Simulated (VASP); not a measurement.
## MgI2: single point with PBE-based screened hybrid with 75 % exact exchange

Crystal: MgI2.

```xyz
3
Lattice="4.1566 0.0000 0.0000 -2.0783 3.5998 0.0000 0.0000 0.0000 6.8756" Properties=species:S:1:pos:R:3 pbc="T T T"
Mg    0.0000    0.0000    0.0000
I     0.0000    2.3998    1.6678
I     2.0783    1.1999    5.2078
```

| Item | Value |
| --- | --- |
| Program | VASP 6.6.1 |
| Task | single point |
| Functional | PBE-based screened hybrid with 75 % exact exchange |
| Potentials or basis | VASP PAW PBE potentials, release 64 (Mg, I) |
| Cutoff | 520 eV |
| k mesh | 6 × 6 × 2 |
| Occupations | gaussian, width 0.01 eV |
| Spin | no spin polarisation |

```json
{
 "Pressure": "-1.0 GPa",
 "Largest force": "0.328 eV/Å",
 "Band gap on the k mesh": "5.83 eV (least direct gap 6.15 eV)"
}
```

Forces on the atoms (eV/Å):
```
Mg   0.000  0.000  0.000
I    0.000  0.000 -0.328
I    0.000  0.000  0.328
```

Levels at points of the mesh, in eV from the valence-band top:
```
           k point  band 4  band 5  band 6  band 7  band 8  band 9  band 10  band 11  band 12  band 13
(0.00, 0.00, 0.00)   -0.53   -0.53   -0.08   -0.08    0.00    6.15     7.11     9.31     9.31    10.04
(0.50, 0.00, 0.00)   -3.32   -2.18   -1.64   -1.02   -0.53    5.90     7.71     7.76     9.54    10.76
(0.00, 0.00, 0.50)   -1.63   -0.42   -0.42   -0.19   -0.19    7.18     7.23     9.09     9.09    10.39
(0.50, 0.00, 0.50)   -3.78   -1.44   -1.32   -0.94   -0.80    5.83     7.50     7.99     8.48    10.51
```

Wall time 44 min on 1 thread of AMD EPYC 7R43 64-Core Processor (Zen 3), on a shared host, peak memory 0.32 GiB.

Caveat: the k points lie up to 0.46 Å⁻¹ apart; the PAW data sets were made with another functional, which shifts forces and pressure a little; spin-orbit coupling is left out, which moves the levels of the heavy elements. A k mesh can miss the band edges.
